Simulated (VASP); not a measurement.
# Sr2C (R-3m) in VASP: settings compared

Aim: see how the results for Sr2C move with the level of theory and the settings. Levels: r2SCAN, PBE. Tasks: single point.

Program: VASP 6.6.1. These are calculated values, not measurements. Logs are shortened: lines on timing, memory, paths and dates and some standing lists are left out, and cuts for length are marked.

## 1. The cell of the first run

It takes space group R-3m (No. 166, trigonal). Conventional cell: a = 4.990 Å, b = 4.990 Å, c = 11.041 Å, α = 90.00°, β = 90.00°, γ = 120.00°. C (site symmetry -3m) has 8 Sr at 2.77 to 3.02 Å within 3.7 Å. Within 3.7 Å of Sr (site symmetry 3m) lie 4 C at 2.77 to 3.02 Å and 6 Sr at 3.41 to 3.43 Å.

## 2. Single point, r2SCAN (epitaxial 111 strain +5.0%)

Contents of POSCAR:

```
Sr2C
1.0
   -0.2273505606      3.3007990048      3.3007990048
    3.3007990048     -0.2273505606      3.3007990048
    3.3007990048      3.3007990048     -0.2273505606
C Sr
1 2
Direct
    0.0000000000      0.0000000000      0.0000000000
    0.2509764158      0.2509764158      0.2509764158
    0.7490235842      0.7490235842      0.7490235842
```

Contents of INCAR.step1:

```
ALGO = Normal
EDIFF = 1E-5
ENCUT = 660
GGA = PE
GGA_COMPAT = F
ISMEAR = -1
LASPH = T
LCHARG = F
LREAL = F
LWAVE = T
NBANDS = 19
NELM = 120
PREC = Accurate
SIGMA = 0.02
```

Contents of INCAR.step2:

```
ALGO = Normal
EDIFF = 1E-6
ENCUT = 660
GGA_COMPAT = F
ISIF = 2
ISMEAR = -1
ISTART = 1
LASPH = T
LCHARG = F
LMIXTAU = T
LREAL = F
LWAVE = F
METAGGA = R2SCAN
NBANDS = 19
NELM = 120
PREC = Accurate
SIGMA = 0.02
```

Contents of KPOINTS:

```
k-points
0
Gamma
  6 6 6
```

Potentials or basis: VASP PAW PBE potentials, release 64 (C, Sr_sv).

Launch:

```bash
$ cat potpaw_PBE.64/C/POTCAR potpaw_PBE.64/Sr_sv/POTCAR > POTCAR
$ cp INCAR.step1 INCAR
$ mpirun -np 1 vasp_std > vasp.out
$ cp INCAR.step2 INCAR
$ mpirun -np 1 vasp_std > vasp.out
```

OUTCAR:

```text
EDIFF = 1E-6
   ENCUT = 660
   ISIF = 2
   ISMEAR = -1
   ISTART = 1
   LASPH = T
   LREAL = F
   METAGGA = R2SCAN
   NELM = 120
   PREC = Accurate

 ion  position               nearest neighbor table
   1  0.000  0.000  0.000-   2 2.77   3 2.77   3 3.02   3 3.02   3 3.02   2 3.02   2 3.02   2 3.02

   2  0.251  0.251  0.251-   1 2.77   1 3.02   1 3.02   1 3.02   3 3.41   3 3.41   3 3.41   3 3.43
                             3 3.43   3 3.43
   3  0.749  0.749  0.749-   1 2.77   1 3.02   1 3.02   1 3.02   2 3.41   2 3.41   2 3.41   2 3.43
                             2 3.43   2 3.43

  LATTYP: Found a trigonal (rhomboedric) cell.
 ALAT       =     4.6735678467
 COS(alpha) =     0.4301023431

  Lattice vectors:

 A1 = (  -0.2273505606,   3.3007990048,   3.3007990048)
 A2 = (   3.3007990048,  -0.2273505606,   3.3007990048)
 A3 = (   3.3007990048,   3.3007990048,  -0.2273505606)

Analysis of symmetry for initial positions (statically):
=====================================================================
 Subroutine PRICEL returns:
 Original cell was already a primitive cell.

 Routine SETGRP: Setting up the symmetry group for a
 trigonal (rhombohedral) supercell.

 Subroutine GETGRP returns: Found 12 space group operations
 (whereof 12 operations were pure point group operations)
 out of a pool of 12 trial point group operations.

The static configuration has the point symmetry D_3d.

Analysis of symmetry for dynamics (positions and initial velocities):
=====================================================================
 Subroutine PRICEL returns:
 Original cell was already a primitive cell.

 Routine SETGRP: Setting up the symmetry group for a
 trigonal (rhombohedral) supercell.

 Subroutine GETGRP returns: Found 12 space group operations
 (whereof 12 operations were pure point group operations)
 out of a pool of 12 trial point group operations.

The dynamic configuration has the point symmetry D_3d.

 Subroutine INISYM returns: Found 12 space group operations
 (whereof 12 operations are pure point group operations),
 and found     1 'primitive' translations

----------------------------------------------------------------------------------------

                                     Primitive cell

  volume of cell :      79.3456

  direct lattice vectors                    reciprocal lattice vectors
    -0.227350561  3.300799005  3.300799005    -0.136662709  0.146771987  0.146771987
     3.300799005 -0.227350561  3.300799005     0.146771987 -0.136662709  0.146771987
     3.300799005  3.300799005 -0.227350561     0.146771987  0.146771987 -0.136662709

  length of vectors
     4.673567847  4.673567847  4.673567847     0.248517059  0.248517059  0.248517059

  position of ions in fractional coordinates (direct lattice)
     0.000000000  0.000000000  0.000000000
     0.250976416  0.250976416  0.250976416
     0.749023584  0.749023584  0.749023584

  ion indices of the primitive-cell ions
   primitive index   ion index
                 1           1
                 2           2
                 3           3

----------------------------------------------------------------------------------------

 KPOINTS: k-points

Automatic generation of k-mesh.
 Grid dimensions read from file:
 generate k-points for:    6    6    6

 Generating k-lattice:

  Cartesian coordinates                     Fractional coordinates (reciprocal lattice)
    -0.022777118  0.024461998  0.024461998     0.166666667  0.000000000  0.000000000
     0.024461998 -0.022777118  0.024461998     0.000000000  0.166666667  0.000000000
     0.024461998  0.024461998 -0.022777118     0.000000000  0.000000000  0.166666667

  Length of vectors
     0.041419510  0.041419510  0.041419510

  Shift w.r.t. Gamma in fractional coordinates (k-lattice)
     0.000000000  0.000000000  0.000000000

 Subroutine IBZKPT returns following result:
 ===========================================

 Found     32 irreducible k-points:

 Following reciprocal coordinates:
            Coordinates               Weight
  0.000000  0.000000  0.000000      1.000000
  0.166667 -0.000000 -0.000000      6.000000
  0.333333  0.000000  0.000000      6.000000
  0.500000  0.000000  0.000000      3.000000
  0.166667  0.166667  0.000000      6.000000
  0.333333  0.166667  0.000000     12.000000
[... 16 lines left out ...]
  0.500000  0.500000  0.166667      6.000000
 -0.333333  0.500000  0.166667     12.000000
 [... further k-points ...]
   k-points           NKPTS =     32   k-points in BZ     NKDIM =     32   number of bands    NBANDS=     19
   number of dos      NEDOS =    301   number of ions     NIONS =      3
   total plane-waves  NPLWV =  64000
   dimension x,y,z NGX =    40 NGY =   40 NGZ =   40
   dimension x,y,z NGXF=    80 NGYF=   80 NGZF=   80
   ions per type =               1   2
   NGX,Y,Z   is equivalent  to a cutoff of  14.23, 14.23, 14.23 a.u.
   NGXF,Y,Z  is equivalent  to a cutoff of  28.46, 28.46, 28.46 a.u.
 SYSTEM =  unknown system
   PREC   = accura    normal or accurate (medium, high low for compatibility)
   ISTART =      1    job   : 0-new  1-cont  2-samecut
   ICHARG =      0    charge: 1-file 2-atom 10-const
   ISPIN  =      1    spin polarized calculation?
   LNONCOLLINEAR =      F non collinear calculations
   LSORBIT =      F    spin-orbit coupling
   LASPH  =      T    aspherical Exc in radial PAW
   ENCUT  =  660.0 eV  48.51 Ry    6.96 a.u.   9.79  9.79  9.79*2*pi/ulx,y,z
   NELM   =    120;   NELMIN=  2; NELMDL=  0     # of ELM steps
   EDIFF  = 0.1E-05   stopping-criterion for ELM
   LREAL  =      F    real-space projection
   EDIFFG = 0.1E-04   stopping-criterion for IOM
   NSW    =      0    number of steps for IOM
   IBRION =     -1    ionic relax: 0-MD 1-quasi-New 2-CG
   NFREE  =      0    steps in history (QN), initial steepest desc. (CG)
   ISIF   =      2    stress and relaxation
   ISYM   =      2    0-nonsym 1-usesym 2-fastsym
   POTIM  = 0.5000    time-step for ionic-motion
   TEBEG  =    0.0;   TEEND  =   0.0 temperature during run
   PSTRESS=    0.0 pullay stress
   NELECT =      24.0000    total number of electrons
   NUPDOWN=      -1.0000    fix difference up-down
   EMIN   =  10.00;   EMAX   =-10.00  energy-range for DOS
   EFERMI =   0.00;   METHOD = LEGACY
   ISMEAR =    -1;   SIGMA  =   0.02  broadening in eV -4-tet -1-fermi 0-gaus
   EFERMI_NEDOS =   21; number of points for ismear=-14 and -15
   IALGO  =     38    algorithm
   IMIX   =      4    mixing-type and parameters
     AMIX     =   0.40;   BMIX     =  1.00
     AMIX_MAG =   1.60;   BMIX_MAG =  1.00
  volume/ion in A,a.u.               =      26.45       178.48
  Fermi-wavevector in a.u.,A,eV,Ry     =   1.098932  2.076681 16.431106  1.207652
  Thomas-Fermi vector in A             =   2.235318
   LORBIT       =      0    0 simple, 1 ext, 2 COOP (PROOUT), +10 PAW based schemes
   METAGGA = R2SCAN    functional components
   LHFCALC =     F    Hartree Fock is set to
   AEXX    =    0.0000 exact exchange contribution
   IVDW    =     0    specifies the selected vdW correction
   LEPSILON=     F    determine dielectric tensor
   LRPA    =     F    only Hartree local field effects (RPA)
 non-spin polarized calculation
  energy-cutoff  :      660.00
  volume of cell :       79.35
 maximum number of plane-waves:      3088
   NGX = 19   NGY = 19   NGZ = 19

 number of electron      24.0000000 magnetization

 Free energy of the ion-electron system (eV)
  ---------------------------------------------------
  ext. energy  EPLUGINS =         0.00000000
  ---------------------------------------------------
  free energy    TOTEN  =       -38.56473702 eV

  energy without entropy =      -38.56404377  energy(sigma->0) =      -38.56439040

 E-fermi :   2.8465     XC(G=0):  -9.4003

 val. band max:        2.8322441521   @ k =   0.0000   0.0000   0.0000
 cond. band min:       2.8982508693   @ k =   0.5000   0.5000   0.0000
 fundamental gap:      0.0660067172
 Fermi energy:         2.8464664462

 k-point     1 :       0.0000    0.0000    0.0000
  band No.  band energies     occupation
      1     -34.0229      2.00000
      2     -33.7988      2.00000
      3     -15.6780      2.00000
      4     -15.6780      2.00000
      5     -15.5210      2.00000
      6     -15.0720      2.00000
[... 11 lines left out ...]
     18       8.6633      0.00000
     19      10.1200      0.00000

 k-point     2 :       0.1667   -0.0000   -0.0000
  band No.  band energies     occupation
      1     -34.0074      2.00000
      2     -33.8134      2.00000
      3     -15.6520      2.00000
      4     -15.6418      2.00000
      5     -15.5001      2.00000
      6     -15.1317      2.00000
[... 11 lines left out ...]
     18       8.4050      0.00000
     19      10.0094      0.00000

 k-point     3 :       0.3333    0.0000    0.0000
  band No.  band energies     occupation
      1     -33.9655      2.00000
      2     -33.8535      2.00000
      3     -15.5768      2.00000
      4     -15.5400      2.00000
      5     -15.4341      2.00000
      6     -15.2865      2.00000
[... 11 lines left out ...]
     18       7.9078      0.00000
     19       8.4306      0.00000

 k-point     4 :       0.5000    0.0000    0.0000
  band No.  band energies     occupation
      1     -33.9108      2.00000
      2     -33.9073      2.00000
      3     -15.4721      2.00000
      4     -15.4307      2.00000
      5     -15.4128      2.00000
      6     -15.3682      2.00000
[... 11 lines left out ...]
     18       7.4112      0.00000
     19       7.6480      0.00000

 k-point     5 :       0.1667    0.1667    0.0000
  band No.  band energies     occupation
      1     -34.0034      2.00000
      2     -33.8166      2.00000
      3     -15.7121      2.00000
      4     -15.6274      2.00000
      5     -15.4356      2.00000
      6     -15.2968      2.00000
[... 11 lines left out ...]
     18       8.0204      0.00000
     19       8.7673      0.00000
[... 334 lines left out ...]
      2     -33.9057      2.00000
      3     -15.8038      2.00000
      4     -15.7646      2.00000
      5     -15.3975      2.00000
      6     -15.3745      2.00000
[... 11 lines left out ...]
     18       8.0424      0.00000
     19       8.6538      0.00000

 k-point    22 :      -0.1667    0.3333    0.1667
  band No.  band energies     occupation
      1     -33.9457      2.00000
      2     -33.8710      2.00000
      3     -15.7798      2.00000
      4     -15.6818      2.00000
      5     -15.5361      2.00000
      6     -15.2070      2.00000
[... 11 lines left out ...]
     18       7.6434      0.00000
     19       8.4304      0.00000

 k-point    23 :       0.5000    0.5000    0.1667
  band No.  band energies     occupation
      1     -33.9391      2.00000
      2     -33.8744      2.00000
      3     -15.8566      2.00000
      4     -15.7581      2.00000
      5     -15.6680      2.00000
      6     -15.0521      2.00000
[... 11 lines left out ...]
     18       8.3386      0.00000
     19       8.4719      0.00000

 k-point    24 :      -0.3333    0.5000    0.1667
  band No.  band energies     occupation
      1     -33.9256      2.00000
      2     -33.8883      2.00000
      3     -15.8899      2.00000
      4     -15.8043      2.00000
      5     -15.5657      2.00000
      6     -15.1903      2.00000
[... 11 lines left out ...]
     18       7.6745      0.00000
     19       8.7152      0.00000

 [... further k-points ...]
[... 5 lines left out ...]
  --------------------------------------------------------------------------------------
  -------------------------------------------------------------------------------------
  Total       -0.5650627     -0.5650627     -0.5650627      0.3327660      0.3327660      0.3327660
  in kB      -11.4099652    -11.4099652    -11.4099652      6.7193404      6.7193404      6.7193404
  external PRESSURE =     -11.4099652 kB  Pullay stress =       0.0000000 kB

 VOLUME and BASIS-vectors are now :
 -----------------------------------------------------------------------------
  energy-cutoff  :      660.00
  volume of cell :       79.35
      direct lattice vectors                 reciprocal lattice vectors
    -0.227350561  3.300799005  3.300799005    -0.136662709  0.146771987  0.146771987
     3.300799005 -0.227350561  3.300799005     0.146771987 -0.136662709  0.146771987
     3.300799005  3.300799005 -0.227350561     0.146771987  0.146771987 -0.136662709

 POSITION                                       TOTAL-FORCE (eV/Angst)
 -----------------------------------------------------------------------------------
      0.00000      0.00000      0.00000        -0.000000     -0.000000      0.000000
      1.59979      1.59979      1.59979         0.003944      0.003944      0.003944
      4.77446      4.77446      4.77446        -0.003944     -0.003944     -0.003944
 -----------------------------------------------------------------------------------
    total drift:                               -0.000000     -0.000000     -0.000000

  FREE ENERGIE OF THE ION-ELECTRON SYSTEM (eV)
  ---------------------------------------------------
  free  energy   TOTEN  =       -38.5647370240 eV

  energy  without entropy=      -38.5640437699  energy(sigma->0) =      -38.56439040
```

Wall time 4.1 min (1 thread of Intel Xeon (Emerald Rapids), shared host); peak memory 0.29 GiB.

What came out:

```yaml
Free_energy: -38.5647 eV
Pressure: -1.1 GPa
Largest_force: 0.007 eV/Å
Band_gap_on_the_k_mesh: 0.01 eV (least direct gap 0.07 eV)
```

Forces on the atoms (eV/Å):
```
C    0.000  0.000  0.000
Sr   0.004  0.004  0.004
Sr  -0.004 -0.004 -0.004
```

Stress tensor (GPa, compression positive):
```
-1.14  0.67  0.67
 0.67 -1.14  0.67
 0.67  0.67 -1.14
```

Caveat: the cell differs from its parent crystal (epitaxial 111 strain +5.0%); the smearing spreads over this small gap; the structure was generated, so it needn't be the stable form of Sr2C; the PAW data sets were made with another functional, which shifts forces and pressure a little. A k mesh can miss the band edges.

## 3. Single point, PBE (epitaxial 111 strain +5.0%)

Contents of INCAR:

```
PREC     = Accurate       # precision mode
ENCUT    = 600            # plane-wave cutoff, eV
EDIFF    = 1E-6           # SCF threshold, eV
ISMEAR   = -1             # smearing method
SIGMA    = 0.02           # smearing width, eV
LREAL    = False          # projectors in reciprocal space
LASPH    = True           # aspherical terms in the spheres
NELM     = 120            # most SCF steps
ALGO     = Normal         # electronic algorithm
ISIF     = 2              # what is computed and relaxed
LWAVE    = False          # write WAVECAR
LCHARG   = False          # write CHGCAR
GGA      = PE             # functional
NBANDS   = 19             # bands
GGA_COMPAT= False
```

Contents of KPOINTS:

```
regular mesh
0
Gamma
  6 6 6
```

POSCAR is that of step 2.

Potentials or basis: VASP PAW PBE potentials, release 64 (C, Sr_sv).

Launch:

```bash
$ cat potpaw_PBE.64/C/POTCAR potpaw_PBE.64/Sr_sv/POTCAR > POTCAR
$ mpirun -np 1 vasp_std > vasp.out
```

OUTCAR:

```text
PREC = Accurate
   ENCUT = 600
   EDIFF = 1E-6
   ISMEAR = -1
   LREAL = False
   LASPH = True
   NELM = 120
   ISIF = 2
   GGA = PE

 ion  position               nearest neighbor table
   1  0.000  0.000  0.000-   2 2.77   3 2.77   3 3.02   3 3.02   3 3.02   2 3.02   2 3.02   2 3.02

   2  0.251  0.251  0.251-   1 2.77   1 3.02   1 3.02   1 3.02   3 3.41   3 3.41   3 3.41   3 3.43
                             3 3.43   3 3.43
   3  0.749  0.749  0.749-   1 2.77   1 3.02   1 3.02   1 3.02   2 3.41   2 3.41   2 3.41   2 3.43
                             2 3.43   2 3.43

[... 719 lines left out ...]
     19       8.3188      0.00000

 [... further k-points ...]
[... 5 lines left out ...]
  --------------------------------------------------------------------------------------
  -------------------------------------------------------------------------------------
  Total       -0.3222825     -0.3222825     -0.3222825      0.2416947      0.2416947      0.2416947
  in kB       -6.5076538     -6.5076538     -6.5076538      4.8803924      4.8803924      4.8803924
  external PRESSURE =      -6.5076538 kB  Pullay stress =       0.0000000 kB

 VOLUME and BASIS-vectors are now :
 -----------------------------------------------------------------------------
  energy-cutoff  :      600.00
  volume of cell :       79.35
      direct lattice vectors                 reciprocal lattice vectors
    -0.227350561  3.300799005  3.300799005    -0.136662709  0.146771987  0.146771987
     3.300799005 -0.227350561  3.300799005     0.146771987 -0.136662709  0.146771987
     3.300799005  3.300799005 -0.227350561     0.146771987  0.146771987 -0.136662709

 POSITION                                       TOTAL-FORCE (eV/Angst)
 -----------------------------------------------------------------------------------
      0.00000      0.00000      0.00000        -0.000000     -0.000000     -0.000000
      1.59979      1.59979      1.59979        -0.010375     -0.010375     -0.010375
      4.77446      4.77446      4.77446         0.010375      0.010375      0.010375
 -----------------------------------------------------------------------------------
    total drift:                               -0.000000     -0.000000     -0.000000

  FREE ENERGIE OF THE ION-ELECTRON SYSTEM (eV)
  ---------------------------------------------------
  free  energy   TOTEN  =       -10.5981745256 eV

  energy  without entropy=      -10.5965343789  energy(sigma->0) =      -10.59735445
```

OSZICAR:

```text
N       E                     dE             d eps       ncg     rms          rms(c)
DAV:   1     0.124722459405E+03    0.12472E+03   -0.12770E+04  1216   0.128E+03
DAV:   2    -0.340321946165E+01   -0.12813E+03   -0.12496E+03  1476   0.260E+02
DAV:   3    -0.136684840087E+02   -0.10265E+02   -0.10213E+02  1978   0.563E+01
DAV:   4    -0.139335049738E+02   -0.26502E+00   -0.26482E+00  1764   0.827E+00
DAV:   5    -0.139387781346E+02   -0.52732E-02   -0.52726E-02  1821   0.962E-01    0.186E+01
DAV:   6    -0.111394942743E+02    0.27993E+01   -0.37023E+01  1449   0.139E+01    0.226E+01
DAV:   7    -0.106653312964E+02    0.47416E+00   -0.37912E+00  1426   0.508E+00    0.134E+01
DAV:   8    -0.106003907238E+02    0.64941E-01   -0.40679E-01  1379   0.316E+00    0.949E-01
DAV:   9    -0.105978973834E+02    0.24933E-02   -0.50282E-02  1951   0.579E-01    0.434E-01
DAV:  10    -0.105982616350E+02   -0.36425E-03   -0.57022E-03  1654   0.234E-01    0.173E-01
DAV:  11    -0.105981786948E+02    0.82940E-04   -0.22496E-03  1519   0.119E-01    0.458E-02
DAV:  12    -0.105981724770E+02    0.62178E-05   -0.11609E-04  1444   0.444E-02    0.172E-02
DAV:  13    -0.105981748959E+02   -0.24189E-05   -0.24550E-05  1687   0.193E-02    0.919E-03
DAV:  14    -0.105981745256E+02    0.37027E-06   -0.30250E-06  1142   0.608E-03
   1 F= -.10598175E+02 E0= -.10597354E+02  d E =-.164015E-02
```

It took 59 s on 1 thread of Intel Xeon 8481C, shared host; peak memory 0.26 GiB.

Results:

| Property | Result |
| --- | --- |
| Free energy | -10.5982 eV |
| Pressure | -0.7 GPa |
| Largest force | 0.018 eV/Å |
| Band gap on the k mesh | zero (bands 12 and 13 overlap by 0.20 eV) |

Forces in eV/Å, atoms in the order of the input:
```
C    0.000  0.000  0.000
Sr  -0.010 -0.010 -0.010
Sr   0.010  0.010  0.010
```

Caveat: the cell differs from its parent crystal (epitaxial 111 strain +5.0%); the structure was generated, so it needn't be the stable form of Sr2C.

The gap in the log of VASP goes by the Fermi energy; the results here count the filled bands.